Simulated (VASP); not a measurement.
Write the native input for VASP 6.6.1 that does the following.

```yaml
Task: relaxation of cell and atoms
Functional: PBE
Potentials_or_basis: VASP PAW PBE potentials, release 64 (Ga_d, As)
Cutoff: 600 eV
k_mesh: 4 × 4 × 4
Occupations: gaussian, width 0.2 eV
Spin: no spin polarisation
Dipole_correction: no
Further_INCAR_settings: ALGO = Normal; EDIFF = 1e-07; IBRION = 2; EDIFFG = -0.08; NSW = 36; ISIF = 3
```

The structure of GaAs2 lies in POSCAR:

```
GaAs2
1.0
   -3.7700000000      3.7700000000      2.2150000000
    3.7700000000     -3.7700000000      2.2150000000
    3.7700000000      3.7700000000     -2.2150000000
Ga As
2 4
Direct
    0.0000000000      0.0000000000      0.0000000000
    0.7500000000      0.2500000000      0.5000000000
    0.3750000000      0.5650000000      0.6900000000
    0.3150000000      0.1250000000      0.6900000000
    0.8750000000      0.6850000000      0.3100000000
    0.4350000000      0.6250000000      0.3100000000
```

These files were run (other wordings do the same):

INCAR

```
ALGO = Normal
EDIFF = 1E-7
EDIFFG = -0.08
ENCUT = 600
GGA = PE
IBRION = 2
ISIF = 3
ISMEAR = 0
LASPH = True
LCHARG = False
LREAL = False
LWAVE = False
NELM = 80
NSW = 36
PREC = Accurate
SIGMA = 0.2
```

KPOINTS

```
k-points
0
Gamma
  4 4 4
```

Potentials or basis: VASP PAW PBE potentials, release 64 (Ga_d, As).

Command:

```bash
$ cat potpaw_PBE.64/Ga_d/POTCAR potpaw_PBE.64/As/POTCAR > POTCAR
$ mpirun -np 1 vasp_std > vasp.out
```

Results of the run:

* Relaxed volume: 25.14 Å³/atom
* Relaxed cell: a = 6.103 Å, b = 6.103 Å, c = 6.103 Å, α = 98.84°, β = 98.84°, γ = 133.84°
* Space group after relaxing (to 0.1 Å): I4_122 (No. 98)
* Energy gained by relaxing: 188.3 meV/atom
* Ionic steps: 6
* Pressure after relaxing: -0.1 GPa
* Largest force after relaxing: 0.037 eV/Å
* Band gap on the k mesh: zero (bands 23 and 24 overlap by 0.52 eV)

Caveat: the k points lie up to 0.38 Å⁻¹ apart in the final cell, too coarse for converged energies and pressures of a metal; the volume moved by over 15 % at a fixed basis, so the end points are rough; semilocal functionals underestimate gaps, and a narrow one can read as zero; the relaxation stopped at a loose force limit of 0.08 eV/Å, so its end isn't a converged minimum.

Run time: 6.9 min on 1 thread of Intel(R) Xeon(R) Platinum 8375C CPU @ 2.90GHz (Ice Lake), with other jobs on the host, peak memory 0.35 GiB.
